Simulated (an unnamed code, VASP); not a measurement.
# GaP: VASP beside the unnamed code

POSCAR

```
GaP
1.0
   -0.0511634625      2.7287438107      2.7287438107
    2.7287438107     -0.0511634625      2.7287438107
    2.7287438107      2.7287438107     -0.0511634625
Ga P
1 1
Direct
   -0.0011616816     -0.0011616816     -0.0011616816
    0.2511616816      0.2511616816      0.2511616816
```

Contents of INCAR.step1:

```
SYSTEM = GaP
ALGO = Normal ; EDIFF = 1E-4
ENCUT = 520 ; GGA = PE
GGA_COMPAT = .FALSE. ; ISMEAR = -1
LASPH = .TRUE. ; LCHARG = .FALSE.
LNONCOLLINEAR = .TRUE. ; LREAL = .FALSE.
LSORBIT = .TRUE. ; LWAVE = .TRUE.
MAGMOM = 0 0 0 0 0 0 ; NBANDS = 30
NELM = 150 ; PREC = Accurate
SIGMA = 0.02
```

File INCAR.step2:

```
SYSTEM = GaP
ALGO = Normal ; EDIFF = 1E-6
ENCUT = 520 ; GGA_COMPAT = .FALSE.
ISIF = 2 ; ISMEAR = -1
ISTART = 1 ; LASPH = .TRUE.
LCHARG = .FALSE. ; LMIXTAU = .TRUE.
LNONCOLLINEAR = .TRUE. ; LORBIT = 11
LORBMOM = .TRUE. ; LREAL = .FALSE.
LSORBIT = .TRUE. ; LWAVE = .FALSE.
MAGMOM = 0 0 0 0 0 0 ; METAGGA = R2SCAN
NBANDS = 30 ; NELM = 150
PREC = Accurate ; SIGMA = 0.02
```

Contents of KPOINTS:

```
k-points
0
G
  8 8 8
  0 0 0
```

Input for the unnamed code:

```yaml
crystal:
  lattice:
    - [-0.0511634625, 2.7287438107, 2.7287438107]
    - [2.7287438107, -0.0511634625, 2.7287438107]
    - [2.7287438107, 2.7287438107, -0.0511634625]
  atoms:
    - { symbol: Ga, position: [-0.0011616816, -0.0011616816, -0.0011616816] }
    - { symbol: P, position: [0.2511616816, 0.2511616816, 0.2511616816] }
kpoints:
  mp_grid: { grid: [8, 8, 8] }
  band_path:
    path:
      - [0.0, 0.0, 0.0]
      - [-0.5, -0.5, 0.0]
      - [-0.375, -0.375, 0.25]
      - [-0.375, 0.0, 0.375]
      - [0.0, 0.0, 0.5]
      - [-0.5, -0.25, 0.25]
      - [0.5, 0.5, 0.5]
    npoints: 1
hamiltonian:
  xc: r2scan
scf:
  occupations: { method: fermi_dirac, width: 0.02 }
  n_extra_bands: 8
magnetization:
  noncollinear: true
  spin_orbit: true
output:
  forces: true
  stress: true
  eigenvalues: true
```

Change from the starting cell: epitaxial_111 strain +2.0%.

Alike in both runs: task single point; functional r2SCAN; k mesh 8 × 8 × 8; occupations fermi-dirac, width 0.02 eV; non-collinear spin, spin-orbit coupling.

```csv
,VASP,unnamed code
version,VASP 6.6.1,unnamed code
potentials or method,"VASP PAW PBE potentials, release 64 (Ga_d, P)","plane waves, PAW"
plane-wave cutoff (eV),520,500
valence electrons in the cell,18,18
```

```csv
,VASP,unnamed code,unnamed code less VASP
pressure (GPa),-2.6,-2.5,+0.08
"traceless stress, the component that is largest in VASP (GPa)",1.29,1.29,-0.006
net moment per atom (μB),0.00,0.00,0.000
```

VASP's potentials were made for PBE, not for r2SCAN.

How long it took:

- unnamed code: 13 s of wall time on 1 NVIDIA H100 GPU, with 2 threads of an AMD EPYC 7R13 (Zen 3).

Each run was timed once on a host shared with other jobs, which can slow it. A time includes anything else that the run computed. The unnamed code was a development build.
